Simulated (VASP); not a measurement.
# Cr (R-3m) in VASP: single point with PBEsol

Aim: the single point of Cr with PBEsol.

All numbers are computed with VASP 6.6.1; they aren't measurements. Logs are shortened: lines on timing, memory, paths and dates and some standing lists are left out, and cuts for length are marked.

### Step 1. The cell of the first run

The structure is trigonal, space group R-3m (No. 166). Conventional cell: a = 4.797 Å, b = 4.797 Å, c = 23.944 Å, α = 90.00°, β = 90.00°, γ = 120.00°. Within 2.9 Å of Cr (site symmetry m) lie 7 Cr at 2.21 to 2.42 Å. Within 3.1 Å of Cr (site symmetry m) lie 8 Cr at 2.36 to 2.43 Å.

### Step 2. Single point, PBEsol

The input, INCAR:

```
SYSTEM = Cr
PREC = Accurate
ENCUT = 520
EDIFF = 1E-6
ISMEAR = 0
SIGMA = 0.1
LREAL = .FALSE.
LASPH = .TRUE.
NELM = 100
ALGO = Fast
ISIF = 2
LWAVE = .FALSE.
LCHARG = .FALSE.
GGA = PS
NBANDS = 84
```

The input, KPOINTS:

```
Automatic mesh
0
G
  3 3 3
  0 0 0
```

The input, POSCAR:

```
Cr
1.0
    2.3983016505      1.3846601035      7.9812814491
   -2.3983016505      1.3846601035      7.9812814491
    0.0000000000     -2.7693202070      7.9812814491
Cr
12
Direct
    0.0444814597      0.5493187753      0.0444814597
    0.0444814597      0.0444814597      0.5493187753
    0.5493187753      0.0444814597      0.0444814597
    0.9555185403      0.4506812247      0.9555185403
    0.4506812247      0.9555185403      0.9555185403
    0.9555185403      0.9555185403      0.4506812247
    0.2094454361      0.7023459076      0.2094454361
    0.2094454361      0.2094454361      0.7023459076
    0.7023459076      0.2094454361      0.2094454361
    0.7905545639      0.2976540924      0.7905545639
    0.2976540924      0.7905545639      0.7905545639
    0.7905545639      0.7905545639      0.2976540924
```

Potentials or basis: VASP PAW PBE potentials, release 64 (Cr_pv).

The run is started by

```sh
$ cat potpaw_PBE.64/Cr_pv/POTCAR > POTCAR
$ mpirun -np 1 vasp_std > vasp.out
```

OUTCAR:

```text
SYSTEM = Cr
   PREC = Accurate
   ENCUT = 520
   EDIFF = 1E-6
   ISMEAR = 0
   LREAL = .FALSE.
   LASPH = .TRUE.
   NELM = 100
   ISIF = 2
   GGA = PS

 ion  position               nearest neighbor table
   1  0.044  0.549  0.044-   4 2.21  11 2.37  12 2.37   2 2.38   3 2.38   2 2.42   3 2.42
   2  0.044  0.044  0.549-   6 2.21  10 2.37  11 2.37   3 2.38   1 2.38   1 2.42   3 2.42
   3  0.549  0.044  0.044-   5 2.21  10 2.37  12 2.37   2 2.38   1 2.38   2 2.42   1 2.42
   4  0.956  0.451  0.956-   1 2.21   9 2.37   8 2.37   6 2.38   5 2.38   6 2.42   5 2.42
   5  0.451  0.956  0.956-   3 2.21   7 2.37   8 2.37   6 2.38   4 2.38   6 2.42   4 2.42
   6  0.956  0.956  0.451-   2 2.21   7 2.37   9 2.37   4 2.38   5 2.38   4 2.42   5 2.42
   7  0.209  0.702  0.209-   8 2.36   9 2.36   5 2.37   6 2.37  11 2.39  12 2.39   8 2.43   9 2.43

   8  0.209  0.209  0.702-   7 2.36   9 2.36   4 2.37   5 2.37  10 2.39  11 2.39   7 2.43   9 2.43

   9  0.702  0.209  0.209-   8 2.36   7 2.36   4 2.37   6 2.37  10 2.39  12 2.39   8 2.43   7 2.43

  10  0.791  0.298  0.791-  12 2.36  11 2.36   3 2.37   2 2.37   9 2.39   8 2.39  12 2.43  11 2.43

  11  0.298  0.791  0.791-  12 2.36  10 2.36   1 2.37   2 2.37   7 2.39   8 2.39  12 2.43  10 2.43

  12  0.791  0.791  0.298-  10 2.36  11 2.36   1 2.37   3 2.37   7 2.39   9 2.39  11 2.43  10 2.43

  LATTYP: Found a trigonal (rhomboedric) cell.
 ALAT       =     8.4480759927
 COS(alpha) =     0.8388159794

  Lattice vectors:

 A1 = (   2.3983016505,   1.3846601035,   7.9812814491)
 A2 = (  -2.3983016505,   1.3846601035,   7.9812814491)
 A3 = (   0.0000000000,  -2.7693202070,   7.9812814491)

Analysis of symmetry for initial positions (statically):
=====================================================================
 Subroutine PRICEL returns:
 Original cell was already a primitive cell.

 Routine SETGRP: Setting up the symmetry group for a
 trigonal (rhombohedral) supercell.

 Subroutine GETGRP returns: Found 12 space group operations
 (whereof 12 operations were pure point group operations)
 out of a pool of 12 trial point group operations.

The static configuration has the point symmetry D_3d.

Analysis of symmetry for dynamics (positions and initial velocities):
=====================================================================
 Subroutine PRICEL returns:
 Original cell was already a primitive cell.

 Routine SETGRP: Setting up the symmetry group for a
 trigonal (rhombohedral) supercell.

 Subroutine GETGRP returns: Found 12 space group operations
 (whereof 12 operations were pure point group operations)
 out of a pool of 12 trial point group operations.

The dynamic configuration has the point symmetry D_3d.

 Subroutine INISYM returns: Found 12 space group operations
 (whereof 12 operations are pure point group operations),
 and found     1 'primitive' translations

----------------------------------------------------------------------------------------

                                     Primitive cell

  volume of cell :     159.0270

  direct lattice vectors                    reciprocal lattice vectors
     2.398301651  1.384660103  7.981281449     0.208480864  0.120366483  0.041764388
    -2.398301651  1.384660103  7.981281449    -0.208480864  0.120366483  0.041764388
     0.000000000 -2.769320207  7.981281449     0.000000000 -0.240732966  0.041764388

  length of vectors
     8.448075993  8.448075993  8.448075993     0.244328928  0.244328928  0.244328928

  position of ions in fractional coordinates (direct lattice)
     0.044481460  0.549318775  0.044481460
     0.044481460  0.044481460  0.549318775
     0.549318775  0.044481460  0.044481460
     0.955518540  0.450681225  0.955518540
     0.450681225  0.955518540  0.955518540
     0.955518540  0.955518540  0.450681225
     0.209445436  0.702345908  0.209445436
     0.209445436  0.209445436  0.702345908
     0.702345908  0.209445436  0.209445436
     0.790554564  0.297654092  0.790554564
     0.297654092  0.790554564  0.790554564
     0.790554564  0.790554564  0.297654092

  ion indices of the primitive-cell ions
   primitive index   ion index
                 1           1
                 2           2
                 3           3
                 4           4
                 5           5
                 6           6
                 7           7
                 8           8
                 9           9
                10          10
                11          11
                12          12

----------------------------------------------------------------------------------------

 KPOINTS: Automatic mesh

Automatic generation of k-mesh.
 Grid dimensions read from file:
 generate k-points for:    3    3    3

 Generating k-lattice:

  Cartesian coordinates                     Fractional coordinates (reciprocal lattice)
     0.069493621  0.040122161  0.013921463     0.333333333  0.000000000  0.000000000
    -0.069493621  0.040122161  0.013921463     0.000000000  0.333333333  0.000000000
     0.000000000 -0.080244322  0.013921463     0.000000000  0.000000000  0.333333333

  Length of vectors
     0.081442976  0.081442976  0.081442976

  Shift w.r.t. Gamma in fractional coordinates (k-lattice)
     0.000000000  0.000000000  0.000000000

 Subroutine IBZKPT returns following result:
 ===========================================

 Found      6 irreducible k-points:

 Following reciprocal coordinates:
            Coordinates               Weight
  0.000000  0.000000  0.000000      1.000000
  0.333333 -0.000000  0.000000      6.000000
  0.333333  0.333333  0.000000      6.000000
 -0.333333  0.333333  0.000000      6.000000
  0.333333  0.333333  0.333333      2.000000
 -0.333333  0.333333  0.333333      6.000000
   k-points           NKPTS =      6   k-points in BZ     NKDIM =      6   number of bands    NBANDS=     84
   number of dos      NEDOS =    301   number of ions     NIONS =     12
   total plane-waves  NPLWV = 262144
   dimension x,y,z NGX =    64 NGY =   64 NGZ =   64
   dimension x,y,z NGXF=   128 NGYF=  128 NGZF=  128
   ions per type =              12
   NGX,Y,Z   is equivalent  to a cutoff of  12.59, 12.59, 12.59 a.u.
   NGXF,Y,Z  is equivalent  to a cutoff of  25.19, 25.19, 25.19 a.u.
 SYSTEM =  Cr
   PREC   = accura    normal or accurate (medium, high low for compatibility)
   ISTART =      0    job   : 0-new  1-cont  2-samecut
   ICHARG =      2    charge: 1-file 2-atom 10-const
   ISPIN  =      1    spin polarized calculation?
   LNONCOLLINEAR =      F non collinear calculations
   LSORBIT =      F    spin-orbit coupling
   LASPH  =      T    aspherical Exc in radial PAW
   ENCUT  =  520.0 eV  38.22 Ry    6.18 a.u.  15.71 15.71 15.71*2*pi/ulx,y,z
   NELM   =    100;   NELMIN=  2; NELMDL= -5     # of ELM steps
   EDIFF  = 0.1E-05   stopping-criterion for ELM
   LREAL  =      F    real-space projection
   EDIFFG = 0.1E-04   stopping-criterion for IOM
   NSW    =      0    number of steps for IOM
   IBRION =     -1    ionic relax: 0-MD 1-quasi-New 2-CG
   NFREE  =      0    steps in history (QN), initial steepest desc. (CG)
   ISIF   =      2    stress and relaxation
   ISYM   =      2    0-nonsym 1-usesym 2-fastsym
   POTIM  = 0.5000    time-step for ionic-motion
   TEBEG  =    0.0;   TEEND  =   0.0 temperature during run
   PSTRESS=    0.0 pullay stress
   NELECT =     144.0000    total number of electrons
   NUPDOWN=      -1.0000    fix difference up-down
   EMIN   =  10.00;   EMAX   =-10.00  energy-range for DOS
   EFERMI =   0.00;   METHOD = LEGACY
   ISMEAR =     0;   SIGMA  =   0.10  broadening in eV -4-tet -1-fermi 0-gaus
   EFERMI_NEDOS =   21; number of points for ismear=-14 and -15
   IALGO  =     68    algorithm
   IMIX   =      4    mixing-type and parameters
     AMIX     =   0.40;   BMIX     =  1.00
     AMIX_MAG =   1.60;   BMIX_MAG =  1.00
  volume/ion in A,a.u.               =      13.25        89.43
  Fermi-wavevector in a.u.,A,eV,Ry     =   1.583818  2.992983 34.129951  2.508481
  Thomas-Fermi vector in A             =   2.683531
   LORBIT       =      0    0 simple, 1 ext, 2 COOP (PROOUT), +10 PAW based schemes
   GGA     = PS    functional components
   LHFCALC =     F    Hartree Fock is set to
   AEXX    =    0.0000 exact exchange contribution
   IVDW    =     0    specifies the selected vdW correction
   LEPSILON=     F    determine dielectric tensor
   LRPA    =     F    only Hartree local field effects (RPA)
 non-spin polarized calculation
 RMM-DIIS sequential band-by-band and
 Gauss-broadening in eV      SIGMA  =   0.10
  energy-cutoff  :      520.00
  volume of cell :      159.03
 maximum number of plane-waves:      4299
   NGX = 31   NGY = 31   NGZ = 31

 number of electron     143.9999988 magnetization

 Free energy of the ion-electron system (eV)
  ---------------------------------------------------
  ext. energy  EPLUGINS =         0.00000000
  ---------------------------------------------------
  free energy    TOTEN  =      -109.95249048 eV

  energy without entropy =     -109.86386090  energy(sigma->0) =     -109.90817569

 E-fermi :   8.8097     XC(G=0): -12.7953

 val. band max:        8.8005366954   @ k =   0.3333  -0.0000   0.0000
 cond. band min:       8.9025918901   @ k =  -0.3333   0.3333   0.3333
 fundamental gap:      0.1020551947
 Fermi energy:         8.8096584386

 k-point     1 :       0.0000    0.0000    0.0000
  band No.  band energies     occupation
      1     -34.6957      2.00000
      2     -34.6700      2.00000
      3     -34.5501      2.00000
      4     -34.4431      2.00000
      5     -34.4407      2.00000
      6     -34.4407      2.00000
[... 511 lines left out ...]
     83       9.9198      0.00000
     84      10.0759      0.00000

------------------------ aborting loop because EDIFF is reached ----------------------------------------

  FORCE on cell =-STRESS in cart. coord.  units (eV):
  Direction    XX          YY          ZZ          XY          YZ          ZX
  --------------------------------------------------------------------------------------
  -------------------------------------------------------------------------------------
  Total       -0.2425837     -0.2425837      0.0321870      0.0000000      0.0000000      0.0000000
  in kB       -2.4440010     -2.4440010      0.3242799      0.0000000      0.0000000      0.0000000
  external PRESSURE =      -1.5212407 kB  Pullay stress =       0.0000000 kB

 VOLUME and BASIS-vectors are now :
 -----------------------------------------------------------------------------
  energy-cutoff  :      520.00
  volume of cell :      159.03
      direct lattice vectors                 reciprocal lattice vectors
     2.398301651  1.384660103  7.981281449     0.208480864  0.120366483  0.041764388
    -2.398301651  1.384660103  7.981281449    -0.208480864  0.120366483  0.041764388
     0.000000000 -2.769320207  7.981281449     0.000000000 -0.240732966  0.041764388

 POSITION                                       TOTAL-FORCE (eV/Angst)
 -----------------------------------------------------------------------------------
     -1.21075      0.69903      5.09431         0.009631     -0.005560      0.045224
      0.00000     -1.39806      5.09431         0.000000      0.011121      0.045224
      1.21075      0.69903      5.09431        -0.009631     -0.005560      0.045224
      1.21075     -0.69903     18.84954        -0.009631      0.005560     -0.045224
     -1.21075     -0.69903     18.84954         0.009631      0.005560     -0.045224
      0.00000      1.39806     18.84954         0.000000     -0.011121     -0.045224
     -1.18212      0.68250      8.94891         0.018525     -0.010696      0.029890
      0.00000     -1.36500      8.94891         0.000000      0.021391      0.029890
      1.18212      0.68250      8.94891        -0.018525     -0.010696      0.029890
      1.18212     -0.68250     14.99494        -0.018525      0.010696     -0.029890
     -1.18212     -0.68250     14.99494         0.018525      0.010696     -0.029890
      0.00000      1.36500     14.99494         0.000000     -0.021391     -0.029890
 -----------------------------------------------------------------------------------
    total drift:                                0.000000     -0.000000      0.000000

  FREE ENERGIE OF THE ION-ELECTRON SYSTEM (eV)
  ---------------------------------------------------
  free  energy   TOTEN  =      -109.9524904826 eV

  energy  without entropy=     -109.8638609015  energy(sigma->0) =     -109.90817569
```

Wall time 6 min (1 thread of Intel Xeon Platinum 8259CL at 2.50GHz (Skylake/Cascade Lake), shared host); peak memory 0.55 GiB.

What came out:

```
Free energy            : -109.9525 eV
Pressure               : -0.2 GPa
Largest force          : 0.047 eV/Å
Band gap on the k mesh : zero (bands 72 and 73 overlap by 0.98 eV)
```

Forces in eV/Å, atoms in the order of the input:
```
Cr   0.010 -0.006  0.045
Cr   0.000  0.011  0.045
Cr  -0.010 -0.006  0.045
Cr  -0.010  0.006 -0.045
Cr   0.010  0.006 -0.045
Cr   0.000 -0.011 -0.045
Cr   0.019 -0.011  0.030
Cr   0.000  0.021  0.030
Cr  -0.019 -0.011  0.030
Cr  -0.019  0.011 -0.030
Cr   0.019  0.011 -0.030
Cr   0.000 -0.021 -0.030
```

Stress tensor (GPa, compression positive):
```
-0.24  0.00  0.00
 0.00 -0.24  0.00
 0.00  0.00  0.03
```

Levels at points of the mesh, in eV from the Fermi level:
| k point | band 70 | band 71 | band 72 | band 73 | band 74 | band 75 |
| --- | --- | --- | --- | --- | --- | --- |
| (0.00, 0.00, 0.00) | 0.45 | 0.82 | 0.82 | 0.82 | 1.06 | 1.10 |

Caveat: the k points lie up to 0.51 Å⁻¹ apart, too coarse for converged energies and pressures of a metal; the PAW data sets were made with another functional, which shifts forces and pressure a little; the run has no spin polarisation.
